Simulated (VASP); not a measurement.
# Ta2N (P-3m1) in VASP: a series of runs

The runs below take Ta2N through single point, with PBE.

Program: VASP 6.6.1. These are calculated values, not measurements. Logs are shortened: lines on timing, memory, paths and dates and some standing lists are left out, and cuts for length are marked.

## 1. The cell of the first run

Symmetry: P-3m1, No. 164, trigonal system. Conventional cell: a = 3.136 Å, b = 3.136 Å, c = 4.613 Å, α = 90.00°, β = 90.00°, γ = 120.00°. Ta (site symmetry 3m) has 3 N at 2.26 Å and 3 Ta at 2.64 Å within 3.0 Å. N (site symmetry -3m) has 6 Ta at 2.26 Å within 3.0 Å.

## 2. Single point, PBE (strained and its atoms moved)

INCAR

```
PREC     = Accurate       # precision mode
ENCUT    = 520            # plane-wave cutoff, eV
EDIFF    = 1E-6           # SCF threshold, eV
ISMEAR   = 0              # smearing method
SIGMA    = 0.1            # smearing width, eV
LREAL    = F              # projectors in reciprocal space
LASPH    = T              # aspherical terms in the spheres
NELM     = 100            # most SCF steps
ALGO     = Normal         # electronic algorithm
ISIF     = 2              # what is computed and relaxed
LWAVE    = F              # write WAVECAR
LCHARG   = T              # write CHGCAR
GGA      = PE             # functional
LELF     = T              # ELF
LVHAR    = T            
NBANDS   = 20             # bands
```

KPOINTS

```
regular mesh
0
Gamma
  15 15 10
```

POSCAR

```
Ta2N
1.0
    3.1357410381      0.0000000000      0.0000000000
   -1.5678705190      2.7156313986      0.0000000000
    0.0000000000      0.0000000000      4.6134438714
Ta N
2 1
Direct
    0.6666666700      0.3333333300      0.7075646204
    0.3333333300      0.6666666700      0.2924353796
    0.0000000000      0.0000000000      0.0000000000
```

Potentials or basis: VASP PAW PBE potentials, release 64 (Ta_pv, N).

The run is started by

```bash
> cat potpaw_PBE.64/Ta_pv/POTCAR potpaw_PBE.64/N/POTCAR > POTCAR
> mpirun -np 1 vasp_std > vasp.out
```

OUTCAR:

```text
PREC = Accurate
   ENCUT = 520
   EDIFF = 1E-6
   ISMEAR = 0
   LREAL = F
   LASPH = T
   NELM = 100
   ISIF = 2
   GGA = PE

 ion  position               nearest neighbor table
   1  0.667  0.333  0.708-   3 2.26   3 2.26   3 2.26   2 2.64   2 2.64   2 2.64   2 3.25   2 3.25
                             2 3.25
   2  0.333  0.667  0.292-   3 2.26   3 2.26   3 2.26   1 2.64   1 2.64   1 2.64   1 3.25   1 3.25
                             1 3.25
   3  0.000  0.000  0.000-   1 2.26   2 2.26   2 2.26   1 2.26   1 2.26   2 2.26

  LATTYP: Found a hexagonal cell.
 ALAT       =     3.1357410381
 C/A-ratio  =     1.4712451747

  Lattice vectors:

 A1 = (   3.1357410381,   0.0000000000,   0.0000000000)
 A2 = (  -1.5678705190,   2.7156313986,   0.0000000000)
 A3 = (   0.0000000000,   0.0000000000,   4.6134438714)

Analysis of symmetry for initial positions (statically):
=====================================================================
 Subroutine PRICEL returns:
 Original cell was already a primitive cell.

 Routine SETGRP: Setting up the symmetry group for a
 hexagonal supercell.

 Subroutine GETGRP returns: Found 12 space group operations
 (whereof 12 operations were pure point group operations)
 out of a pool of 24 trial point group operations.

The static configuration has the point symmetry D_3d.

Analysis of symmetry for dynamics (positions and initial velocities):
=====================================================================
 Subroutine PRICEL returns:
 Original cell was already a primitive cell.

 Routine SETGRP: Setting up the symmetry group for a
 hexagonal supercell.

 Subroutine GETGRP returns: Found 12 space group operations
 (whereof 12 operations were pure point group operations)
 out of a pool of 24 trial point group operations.

The dynamic configuration has the point symmetry D_3d.

 Subroutine INISYM returns: Found 12 space group operations
 (whereof 12 operations are pure point group operations),
 and found     1 'primitive' translations

----------------------------------------------------------------------------------------

                                     Primitive cell

  volume of cell :      39.2859

[... 84 lines left out ...]
   ISPIN  =      1    spin polarized calculation?
   LNONCOLLINEAR =      F non collinear calculations
   LSORBIT =      F    spin-orbit coupling
   LASPH  =      T    aspherical Exc in radial PAW
   ENCUT  =  520.0 eV  38.22 Ry    6.18 a.u.   5.83  5.83  8.58*2*pi/ulx,y,z
   NELM   =    100;   NELMIN=  2; NELMDL= -5     # of ELM steps
   EDIFF  = 0.1E-05   stopping-criterion for ELM
   LREAL  =      F    real-space projection
   EDIFFG = 0.1E-04   stopping-criterion for IOM
   NSW    =      0    number of steps for IOM
   IBRION =     -1    ionic relax: 0-MD 1-quasi-New 2-CG
   NFREE  =      0    steps in history (QN), initial steepest desc. (CG)
   ISIF   =      2    stress and relaxation
   ISYM   =      2    0-nonsym 1-usesym 2-fastsym
   POTIM  = 0.5000    time-step for ionic-motion
   TEBEG  =    0.0;   TEEND  =   0.0 temperature during run
   PSTRESS=    0.0 pullay stress
   NELECT =      27.0000    total number of electrons
   NUPDOWN=      -1.0000    fix difference up-down
   EMIN   =  10.00;   EMAX   =-10.00  energy-range for DOS
   EFERMI =   0.00;   METHOD = LEGACY
   ISMEAR =     0;   SIGMA  =   0.10  broadening in eV -4-tet -1-fermi 0-gaus
   EFERMI_NEDOS =   21; number of points for ismear=-14 and -15
   IALGO  =     38    algorithm
   IMIX   =      4    mixing-type and parameters
     AMIX     =   0.40;   BMIX     =  1.00
     AMIX_MAG =   1.60;   BMIX_MAG =  1.00
  volume/ion in A,a.u.               =      13.10        88.37
  Fermi-wavevector in a.u.,A,eV,Ry     =   1.444721  2.730127 28.398337  2.087219
  Thomas-Fermi vector in A             =   2.562984
   LORBIT       =      0    0 simple, 1 ext, 2 COOP (PROOUT), +10 PAW based schemes
   GGA     = PE    functional components
   LHFCALC =     F    Hartree Fock is set to
   AEXX    =    0.0000 exact exchange contribution
   IVDW    =     0    specifies the selected vdW correction
   LEPSILON=     F    determine dielectric tensor
   LRPA    =     F    only Hartree local field effects (RPA)
 non-spin polarized calculation
 Gauss-broadening in eV      SIGMA  =   0.10
  energy-cutoff  :      520.00
  volume of cell :       39.29
 maximum number of plane-waves:      1079
   NGX = 11   NGY = 11   NGZ = 17

 number of electron      26.9999996 magnetization

 Free energy of the ion-electron system (eV)
  ---------------------------------------------------
  ext. energy  EPLUGINS =         0.00000000
  ---------------------------------------------------
  free energy    TOTEN  =       -33.22326947 eV

  energy without entropy =      -33.21551064  energy(sigma->0) =      -33.21939005

 E-fermi :   7.6962     XC(G=0): -13.0403

 val. band max:        7.6803103384   @ k =   0.0000   0.2000   0.2000
 cond. band min:       7.7009711789   @ k =   0.2667   0.0667   0.4000
 fundamental gap:      0.0206608405
 Fermi energy:         7.6961588402

 k-point     1 :       0.0000    0.0000    0.0000
  band No.  band energies     occupation
      1     -27.9486      2.00000
      2     -27.1036      2.00000
      3     -27.1036      2.00000
      4     -26.7277      2.00000
      5     -26.7277      2.00000
      6     -26.5391      2.00000
[... 541 lines left out ...]
     19      12.3456      0.00000
     20      14.8359      0.00000

 [... further k-points ...]

------------------------ aborting loop because EDIFF is reached ----------------------------------------

  FORCE on cell =-STRESS in cart. coord.  units (eV):
  Direction    XX          YY          ZZ          XY          YZ          ZX
  --------------------------------------------------------------------------------------
  -------------------------------------------------------------------------------------
  Total        1.5601848      1.5601848      9.0365933      0.0000000      0.0000000     -0.0000000
  in kB       63.6283096     63.6283096    368.5352795      0.0000000      0.0000000     -0.0000000
  external PRESSURE =     165.2639662 kB  Pullay stress =       0.0000000 kB

 VOLUME and BASIS-vectors are now :
 -----------------------------------------------------------------------------
  energy-cutoff  :      520.00
  volume of cell :       39.29
      direct lattice vectors                 reciprocal lattice vectors
     3.135741038  0.000000000  0.000000000     0.318903885  0.184119244  0.000000000
    -1.567870519  2.715631399  0.000000000     0.000000000  0.368238488  0.000000000
     0.000000000  0.000000000  4.613443871     0.000000000  0.000000000  0.216757812

 POSITION                                       TOTAL-FORCE (eV/Angst)
 -----------------------------------------------------------------------------------
      1.56787      0.90521      3.26431        -0.000000      0.000000      5.683283
     -0.00000      1.81042      1.34913        -0.000000     -0.000000     -5.683283
      0.00000      0.00000      0.00000         0.000000      0.000000     -0.000000
 -----------------------------------------------------------------------------------
    total drift:                                0.000000      0.000000     -0.000000

  FREE ENERGIE OF THE ION-ELECTRON SYSTEM (eV)
  ---------------------------------------------------
  free  energy   TOTEN  =       -33.2232694657 eV

  energy  without entropy=      -33.2155106366  energy(sigma->0) =      -33.21939005
```

OSZICAR:

```text
N       E                     dE             d eps       ncg     rms          rms(c)
DAV:   1     0.214214969987E+03    0.21421E+03   -0.15087E+04  9528   0.140E+03
DAV:   2    -0.265448321239E+02   -0.24076E+03   -0.23427E+03 10816   0.398E+02
DAV:   3    -0.358305538216E+02   -0.92857E+01   -0.91053E+01 12012   0.709E+01
DAV:   4    -0.359482349231E+02   -0.11768E+00   -0.11715E+00 11132   0.764E+00
DAV:   5    -0.359495503293E+02   -0.13154E-02   -0.13149E-02 11844   0.690E-01    0.262E+01
DAV:   6    -0.336517698095E+02    0.22978E+01   -0.13964E+01 11520   0.219E+01    0.131E+01
DAV:   7    -0.333026891972E+02    0.34908E+00   -0.22897E+00 11216   0.966E+00    0.715E+00
DAV:   8    -0.332268836374E+02    0.75806E-01   -0.32532E-01 10988   0.437E+00    0.577E-01
DAV:   9    -0.332237976959E+02    0.30859E-02   -0.27803E-02 12184   0.117E+00    0.267E-01
DAV:  10    -0.332233442854E+02    0.45341E-03   -0.47642E-03 11156   0.537E-01    0.696E-02
DAV:  11    -0.332232901995E+02    0.54086E-04   -0.94282E-04 11192   0.217E-01    0.372E-02
DAV:  12    -0.332232700442E+02    0.20155E-04   -0.94828E-05 11040   0.724E-02    0.901E-03
DAV:  13    -0.332232699253E+02    0.11885E-06   -0.15170E-05 10808   0.265E-02    0.472E-03
DAV:  14    -0.332232694657E+02    0.45966E-06   -0.20468E-06  7104   0.123E-02
   1 F= -.33223269E+02 E0= -.33219390E+02  d E =-.775883E-02
```

stdout:

```text
POSCAR found type information on POSCAR TaN
 POSCAR found :  2 types and       3 ions
 scaLAPACK will be used
 LDA part: xc-table for (Slater+PW92), standard interpolation
 POSCAR, INCAR and KPOINTS ok, starting setup
 FFT: planning ... GRIDC
 FFT: planning ... GRID_SOFT
 FFT: planning ... GRID
 WAVECAR not read
 entering main loop
```

It took 2.2 min on 1 thread of Intel Xeon Platinum 8259CL at 2.50GHz (Skylake/Cascade Lake), shared host; peak memory 0.28 GiB.

Results:

```yaml
Free_energy: -33.2233 eV
Pressure: 16.5 GPa
Largest_force: 5.683 eV/Å
Band_gap_on_the_k_mesh: zero (an odd number of electrons rules out a gap without spin polarisation)
```

Forces in eV/Å, atoms in the order of the input:
```
Ta   0.000  0.000  5.683
Ta   0.000  0.000 -5.683
N    0.000  0.000  0.000
```

Caveat: the cell differs from its parent crystal (strained and its atoms moved); the stress differs along the axes, from 6 to 37 GPa; spin-orbit coupling is left out, which moves the levels of the heavy elements; forces of over 1 eV/Å act on the atoms, so gaps and moduli don't describe the material at rest.

## 3. Single point, PBE (strained)

INCAR

```
SYSTEM = Ta2N
  PREC = Accurate
  ENCUT = 520
  EDIFF = 1E-7
  ISMEAR = 0
  SIGMA = 0.1
  LREAL = .False.
  LASPH = .True.
  NELM = 60
  ALGO = Normal
  ISIF = 2
  LWAVE = .False.
  LCHARG = .True.
  GGA = PE
  LELF = .True.
  LVHAR = .True.
  NBANDS = 20
```

KPOINTS

```
regular mesh
0
Gamma
  15 15 10
  0 0 0
```

POSCAR

```
Ta2N
1.0
    3.1005657031      0.0000000000      0.0000000000
   -1.5502828515      2.6851686649      0.0000000000
    0.0000000000      0.0000000000      5.1427955880
Ta N
2 1
Direct
    0.6666666700      0.3333333300      0.7603787519
    0.3333333300      0.6666666700      0.2396212481
    0.0000000000      0.0000000000      0.0000000000
```

Potentials or basis: VASP PAW PBE potentials, release 64 (Ta_pv, N).

The run is started by

```bash
> cat potpaw_PBE.64/Ta_pv/POTCAR potpaw_PBE.64/N/POTCAR > POTCAR
> mpirun -np 1 vasp_std > vasp.out
```

It took 2.4 min on 1 thread of Intel Xeon Platinum 8259CL at 2.50GHz (Skylake/Cascade Lake), shared host; peak memory 0.3 GiB.

The run converged. Its results:

| Quantity | Value |
| --- | --- |
| Free energy | -34.1369 eV |
| Pressure | -7.4 GPa |
| Largest force | 1.409 eV/Å |
| Band gap on the k mesh | zero (an odd number of electrons rules out a gap without spin polarisation) |

Forces in eV/Å, atoms in the order of the input:
```
Ta   0.000  0.000 -1.409
Ta   0.000  0.000  1.409
N    0.000  0.000  0.000
```

Stress tensor (GPa, compression positive):
```
 -2.71   0.00   0.00
  0.00  -2.71   0.00
  0.00   0.00 -16.84
```

Levels at points of the mesh, in eV from the Fermi level:
```csv
k point,band 11,band 12,band 13,band 14,band 15,band 16
"(0.00, 0.00, 0.00)",-4.86,-1.05,-0.38,-0.38,0.59,0.68
"(0.00, 0.00, 0.50)",-3.04,-2.62,-0.89,-0.89,1.46,1.51
```

Caveat: the cell differs from its parent crystal (strained); the stress differs along the axes, from -17 to -3 GPa; spin-orbit coupling is left out, which moves the levels of the heavy elements; forces of over 1 eV/Å act on the atoms, so gaps and moduli don't describe the material at rest.

## 4. Single point, PBE (strained)

INCAR

```
SYSTEM = Ta2N
PREC     = Accurate       ! precision mode
ENCUT    = 520            ! plane-wave cutoff, eV
EDIFF    = 1E-6           ! SCF threshold, eV
ISMEAR   = 0              ! smearing method
SIGMA    = 0.1            ! smearing width, eV
LREAL    = .FALSE.        ! projectors in reciprocal space
LASPH    = .TRUE.         ! aspherical terms in the spheres
NELM     = 100            ! most SCF steps
ALGO     = Normal         ! electronic algorithm
ISIF     = 2              ! what is computed and relaxed
LWAVE    = .FALSE.        ! write WAVECAR
LCHARG   = .FALSE.        ! write CHGCAR
GGA      = PE             ! functional
NBANDS   = 20             ! bands
```

KPOINTS

```
regular mesh
0
G
  15 15 10
  0 0 0
```

POSCAR

```
Ta2N
1.0
    3.2665434786      0.0000000000      0.0000000000
   -1.6332717393      2.8289096349      0.0000000000
    0.0000000000      0.0000000000      4.8180745902
Ta N
2 1
Direct
    0.6666666700      0.3333333300      0.7830133796
    0.3333333300      0.6666666700      0.2169866204
    0.0000000000      0.0000000000      0.0000000000
```

The run is started by

```bash
> cat potpaw_PBE.64/Ta_pv/POTCAR potpaw_PBE.64/N/POTCAR > POTCAR
> mpirun -np 1 vasp_std > vasp.out
```

It took 2.2 min on 1 thread of Intel Xeon Platinum 8259CL at 2.50GHz (Skylake/Cascade Lake), shared host; peak memory 0.3 GiB.

It converged, with:

- Free energy: -33.6692 eV
- Pressure: -6.2 GPa
- Largest force: 3.059 eV/Å
- Band gap on the k mesh: zero (an odd number of electrons rules out a gap without spin polarisation)

Forces in eV/Å, atoms in the order of the input:
```
Ta   0.000  0.000 -3.059
Ta   0.000  0.000  3.059
N    0.000  0.000  0.000
```

Stress tensor (GPa, compression positive):
```
-7.50  0.00  0.00
 0.00 -7.50  0.00
 0.00  0.00 -3.48
```

Levels at points of the mesh, in eV from the Fermi level:
```
           k point  band 10  band 11  band 12  band 13  band 14  band 15  band 16  band 17  band 18  band 19
(0.00, 0.00, 0.00)    -6.95    -4.39    -1.04    -1.04     0.93     0.93     1.03     1.09     2.58     2.58
(0.00, 0.00, 0.50)    -7.03    -2.64    -1.45    -1.45    -0.49     1.15     1.85     2.11     2.11     3.46
```

Caveat: the cell differs from its parent crystal (strained); the cell stands under tension; spin-orbit coupling is left out, which moves the levels of the heavy elements; forces of over 1 eV/Å act on the atoms, so gaps and moduli don't describe the material at rest.

## 5. Single point, PBE (strained and its atoms moved)

INCAR

```
SYSTEM = Ta2N
PREC = Accurate
ENCUT = 520
EDIFF = 1E-7
ISMEAR = 0
SIGMA = 0.1
LREAL = .FALSE.
LASPH = .TRUE.
NELM = 80
ALGO = Normal
ISIF = 2
LWAVE = .FALSE.
LCHARG = .TRUE.
GGA = PE
LELF = .TRUE.
LVHAR = .TRUE.
NBANDS = 20
```

KPOINTS

```
Automatic mesh
0
G
  15 15 10
  0 0 0
```

POSCAR

```
Ta2N
1.0
    3.3072285784      0.0000000000      0.0000000000
   -1.6536142892      2.8641439650      0.0000000000
    0.0000000000      0.0000000000      4.8817234120
Ta N
2 1
Direct
    0.6666666700      0.3333333300      0.7528338759
    0.3333333300      0.6666666700      0.2471661241
    0.0000000000      0.0000000000      0.0000000000
```

The run is started by

```bash
> cat potpaw_PBE.64/Ta_pv/POTCAR potpaw_PBE.64/N/POTCAR > POTCAR
> mpirun -np 1 vasp_std > vasp.out
```

Run time: 3.5 min. Hardware: 1 thread of Intel Xeon Platinum 8259CL at 2.50GHz (Skylake/Cascade Lake), shared host; peak memory 0.32 GiB.

Results (log left out):

```yaml
Free_energy: -33.8572 eV
Pressure: -25.5 GPa
Largest_force: 0.295 eV/Å
Band_gap_on_the_k_mesh: zero (an odd number of electrons rules out a gap without spin polarisation)
```

Forces in eV/Å, atoms in the order of the input:
```
Ta   0.000  0.000  0.295
Ta   0.000  0.000 -0.295
N    0.000  0.000  0.000
```

Stress tensor (GPa, compression positive):
```
-28.23   0.00   0.00
  0.00 -28.23   0.00
  0.00   0.00 -20.10
```

Levels at points of the mesh, in eV from the Fermi level:
```tsv
k point	band 11	band 12	band 13	band 14	band 15	band 16
(0.00, 0.00, 0.00)	-4.72	-0.28	-0.28	0.03	0.06	0.06
(0.00, 0.00, 0.50)	-2.36	-1.85	-1.15	-1.15	1.02	1.77
```

Caveat: the cell differs from its parent crystal (strained and its atoms moved); the stress differs along the axes, from -28 to -20 GPa; spin-orbit coupling is left out, which moves the levels of the heavy elements.

## 6. Single point, PBE (strained)

INCAR

```
SYSTEM = Ta2N
ALGO = Normal
EDIFF = 1E-6
ENCUT = 520
GGA = PE
ISIF = 2
ISMEAR = 0
LASPH = .TRUE.
LCHARG = .FALSE.
LREAL = .FALSE.
LWAVE = .FALSE.
NBANDS = 20
NELM = 60
PREC = Accurate
SIGMA = 0.1
```

KPOINTS

```
k-points
0
G
  15 15 10
  0 0 0
```

POSCAR

```
Ta2N
1.0
    3.2688469961      0.0000000000      0.0000000000
   -1.6344234980      2.8309045396      0.0000000000
    0.0000000000      0.0000000000      5.0408211175
Ta N
2 1
Direct
    0.6666666700      0.3333333300      0.7075646204
    0.3333333300      0.6666666700      0.2924353796
    0.0000000000      0.0000000000      0.0000000000
```

Potentials or basis: VASP PAW PBE potentials, release 64 (Ta_pv, N).

The run is started by

```bash
> cat potpaw_PBE.64/Ta_pv/POTCAR potpaw_PBE.64/N/POTCAR > POTCAR
> mpirun -np 1 vasp_std > vasp.out
```

It took 2.3 min on 1 thread of Intel Xeon Platinum 8259CL at 2.50GHz (Skylake/Cascade Lake), shared host; peak memory 0.32 GiB.

Results (log left out):

```yaml
Free_energy: -33.0460 eV
Pressure: -24.1 GPa
Largest_force: 3.250 eV/Å
Band_gap_on_the_k_mesh: zero (an odd number of electrons rules out a gap without spin polarisation)
```

Forces on the atoms (eV/Å):
```
Ta   0.000  0.000  3.250
Ta   0.000  0.000 -3.250
N    0.000  0.000  0.000
```

Stress tensor (GPa, compression positive):
```
-25.73   0.00   0.00
  0.00 -25.73   0.00
  0.00   0.00 -20.97
```

Levels at points of the mesh, in eV from the Fermi level:
```tsv
k point	band 9	band 10	band 11	band 12	band 13	band 14	band 15	band 16	band 17	band 18
(0.00, 0.00, 0.00)	-5.25	-3.88	-3.88	-0.79	-0.79	-0.68	0.05	0.05	0.19	1.17
(0.00, 0.00, 0.50)	-4.24	-4.24	-3.44	-1.51	-1.05	-1.05	1.68	1.68	1.93	2.04
```

Caveat: the cell differs from its parent crystal (strained); the cell stands under tension; spin-orbit coupling is left out, which moves the levels of the heavy elements; forces of over 1 eV/Å act on the atoms, so gaps and moduli don't describe the material at rest.

## 7. Summary

```csv
cell,gap on the mesh (eV),pressure (GPa),largest force (eV/Å)
"a = 3.136, b = 3.136, c = 4.613 Å, angles 90.0, 90.0, 120.0°, 3 atoms, atomic positions A",none,16.5,5.68
"a = 3.101, b = 3.101, c = 5.143 Å, angles 90.0, 90.0, 120.0°, 3 atoms, atomic positions B",none,-7.4,1.41
"a = 3.267, b = 3.267, c = 4.818 Å, angles 90.0, 90.0, 120.0°, 3 atoms, atomic positions C",none,-6.2,3.06
"a = 3.307, b = 3.307, c = 4.882 Å, angles 90.0, 90.0, 120.0°, 3 atoms, atomic positions D",none,-25.5,0.30
"a = 3.269, b = 3.269, c = 5.041 Å, angles 90.0, 90.0, 120.0°, 3 atoms, atomic positions A",none,-24.1,3.25
```

Alike in all rows: task single point; level PBE; potentials or basis VASP PAW PBE potentials, release 64 (Ta_pv, N); no spin polarisation; k mesh 15 × 15 × 10; cutoff (eV) 520; smearing gaussian 0.1 eV.

Caveats: spin-orbit coupling is left out, which moves the levels of the heavy elements; forces of over 1 eV/Å act on the atoms, so gaps and moduli don't describe the material at rest (at least some runs); the cell stands under tension (at least some runs); the stress differs along the axes, from 6 to 37 GPa (at least some runs); the stress differs along the axes, from -17 to -3 GPa (at least some runs); the stress differs along the axes, from -28 to -20 GPa (at least some runs).

Total energies depend on the potentials used, so only differences within one code and one set of settings carry meaning.

The gap in the log of VASP goes by the Fermi energy; the results here count the filled bands.